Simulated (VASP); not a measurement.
A run of VASP 6.6.1 is set up as follows.

Contents of INCAR:

```
SYSTEM = Mg
PREC     = Accurate       ! precision mode
ENCUT    = 600            ! plane-wave cutoff, eV
EDIFF    = 1E-7           ! SCF threshold, eV
ISMEAR   = -1             ! smearing method
SIGMA    = 0.1            ! smearing width, eV
LREAL    = .False.        ! projectors in reciprocal space
LASPH    = .True.         ! aspherical terms in the spheres
NELM     = 120            ! most SCF steps
ALGO     = Normal         ! electronic algorithm
ISIF     = 8              ! what is computed and relaxed
LWAVE    = .False.        ! write WAVECAR
LCHARG   = .False.        ! write CHGCAR
IBRION   = 2              ! ionic algorithm
NSW      = 80             ! ionic steps
EDIFFG   = -0.02          ! ionic threshold
GGA_COMPAT= .False.      
NELMIN   = 4
```

KPOINTS

```
Automatic mesh
0
Gamma
  9 9 5
  0 0 0
```

POSCAR

```
Mg
1.0
    3.2093000000      0.0000000000      0.0000000000
   -1.6046500000      2.7793353284      0.0000000000
    0.0000000000      0.0000000000      5.2103000000
Mg
2
Direct
    0.3333333333      0.6666666667      0.2500000000
    0.6666666667      0.3333333333      0.7500000000
```

Potentials or basis: VASP PAW LDA potentials, release 64 (Mg).

Command:

```console
$ cat potpaw_LDA.64/Mg/POTCAR > POTCAR
$ mpirun -np 1 vasp_std > vasp.out
```

Task: Predict the relaxed cell.

Result: a = 3.126 Å, b = 3.126 Å, c = 5.075 Å, α = 90.00°, β = 90.00°, γ = 120.00°.

Task: Predict the relaxed volume.

Result: 21.47 Å³/atom.

Task: What does it give for the space group after relaxing (to 0.1 Å)?

Result: P6_3/mmc (No. 194).

Task: Predict the band gap on the k mesh.

Result: Zero (bands 2 and 3 overlap by 2.27 eV).

Final structure:
```yaml
crystal:
  lattice:
    - [3.12586, 0.00000, 0.00000]
    - [-1.56293, 2.70707, 0.00000]
    - [0.00000, 0.00000, 5.07484]
  atoms:
    - { symbol: Mg, position: [0.33333, 0.66667, 0.25000] }
    - { symbol: Mg, position: [0.66667, 0.33333, 0.75000] }
```

LDA usually gives volumes a few per cent too small. Zero-point motion and thermal expansion aren't in these numbers.

Timing: the LDA cell relaxation behind this (2 atoms in its input) needed 14 s (wall time) on one MPI rank of Intel Xeon 8481C. The host was shared with other jobs.
